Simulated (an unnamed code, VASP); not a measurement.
# One calculation of NaLaS2, two programs

File INCAR:

```
PREC = Accurate
ENCUT = 500
EDIFF = 1E-6
ISMEAR = -1
SIGMA = 0.1
LREAL = False
LASPH = True
NELM = 200
ALGO = Normal
ISIF = 2
LWAVE = False
LCHARG = False
GGA = PS
NBANDS = 23
GGA_COMPAT = False
LMAXMIX = 6
```

File KPOINTS:

```
Automatic mesh
0
Gamma
  7 7 7
```

File POSCAR:

```
NaLaS2
1.0
    4.0376860000      0.0000000000      0.0000000000
   -2.0188430000      3.4967400000      0.0000000000
   -2.0188430000      1.1655800000      6.8088290000
La S Na
1 2 1
Direct
    0.0000000000      0.0000000000      0.0000000000
    0.2572300000      0.7427700000      0.7716900000
    0.7427700000      0.2572300000      0.2283100000
    0.5000000000      0.5000000000      0.5000000000
```

Input for the unnamed code:

```yaml
crystal:
  lattice:
    - [4.037686, 0.0, 0.0]
    - [-2.018843, 3.49674, 0.0]
    - [-2.018843, 1.16558, 6.808829]
  atoms:
    - { symbol: La, position: [0.0, 0.0, 0.0] }
    - { symbol: S, position: [0.25723, 0.74277, 0.77169] }
    - { symbol: S, position: [0.74277, 0.25723, 0.22831] }
    - { symbol: Na, position: [0.5, 0.5, 0.5] }
  symmetry: { tolerance: 0.0003 }
kpoints:
  mp_grid: { grid: [7, 7, 7], shift: [0, 0, 0] }
  band_path:
    path:
      - [0.0, 0.0, 0.0]
      - [0.0, 0.0, 0.5]
      - [0.62759356, -0.31379678, 0.18620322]
      - [0.68620322, -0.37240644, -0.18620322]
      - [0.5, 0.0, 0.0]
      - [0.0, 0.0, 0.0]
      - [0.68620322, -0.34310161, -0.34310161]
      - [0.65689839, -0.34310161, 0.0]
      - [0.5, -0.5, 0.0]
      - [0.0, 0.0, 0.0]
    npoints: 6
magnetization:
  spin_polarized: false
scf:
  occupations: { method: fermi_dirac }
  lower_state_search: "off"
  max_iter: 200
hamiltonian:
  pseudopotentials: { kind: paw }
  xc: pbesol
basis:
  ecutwfc: 420
  fft_grid_basis: typed
output:
  forces: true
  stress: true
  eigenvalues: true
  bader: true
  populations: true
  elf: true
  write_potential: true
  volumetric_format: npy
  dos:
    e_range: [-12, 8]
    de: 0.05
    projected: { site_lists: { La: [La], Na: [Na], S: [S] } }
checkpoint:
  read: saved_state
```

Alike in both runs: task single point; functional PBEsol; k mesh 7 × 7 × 7; no spin polarisation.

|  | VASP | unnamed code |
| --- | --- | --- |
| version | VASP 6.6.1 | unnamed code |
| potentials or method | VASP PAW PBE potentials, release 64 (La, S, Na_pv) | PAW plane waves |
| plane-wave cutoff (eV) | 500 | 420 |
| occupations | fermi-dirac, width 0.1 eV | fermi-dirac |
| valence electrons in the cell | 30 | 32 |

The unnamed code gave:

```
pressure (GPa)                                                : 3.8
traceless stress, the component that is largest in VASP (GPa) : -2.72
rms of the force components (eV/Å)                            : 0.215
```

Task: Estimate VASP's values.

Result: Pressure (GPa): 3.8; traceless stress, the component that is largest in VASP (GPa): -2.70; rms of the force components (eV/Å): 0.213.

VASP's potentials were made for PBE, not for PBEsol. Atom by atom the forces differ by 0.001 eV/Å (rms over components). VASP's potentials hold 30 valence electrons a cell and the unnamed code's 32, so a difference there can come from the potentials and not from the codes.

Spin-orbit coupling is off throughout.
